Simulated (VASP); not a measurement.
Runs of VASP 6.6.1 on PbF2. The structure is that of space group Fm-3m (No. 225), or close to it. The cells are those of the table. 

```csv
level,cell,smearing,gap on the mesh (eV),pressure (GPa)
BLYP,"a = 4.287 Å, angles 60.0°, 3 atoms",gaussian 0.05 eV,(b),0.0
PBE,"a = 4.200 Å, angles 60.0°, 3 atoms",methfessel-paxton 0.025 eV,4.42,1.9
revPBE+D4,"a = 4.200 Å, angles 60.0°, 3 atoms",gaussian 0.05 eV,4.52,8.7
PBE+D3(BJ),"a = 4.209 Å, angles 60.0°, 3 atoms",gaussian 0.05 eV,4.42,(a)
PBE,"a = 4.200 Å, angles 60.0°, 3 atoms",gaussian 0.05 eV,4.42,1.9
```

Alike in all rows: task single point; potentials or basis VASP PAW PBE potentials, release 64 (Pb_d, F); no spin polarisation; k mesh 8 × 8 × 8; cutoff (eV) 600.

Task: Estimate the missing entries.

Result: (a) 0.1; (b) 4.47.

Caveats: spin-orbit coupling is left out, which moves the levels of the heavy elements; the PAW data sets were made with another functional, which shifts forces and pressure a little (at least some runs); the cell stands under pressure (at least some runs); three body term missing (at least some runs).

A k mesh can miss the band edges, and the runs leave out spin-orbit coupling on Pb.

Wall-clock times with 3 atoms in the input: PBE+D3(BJ) single point, 29 s; PBE single point (2 runs), 34 to 36 s each; BLYP single point, 52 s; revPBE+D4 single point, 63 s. They ran on one MPI rank of Intel Xeon (Emerald Rapids) or Intel Xeon 8481C. Launch command: `mpirun -np 1 vasp_std > vasp.out`. This isn't a like-for-like benchmark. The hosts were shared with other jobs.
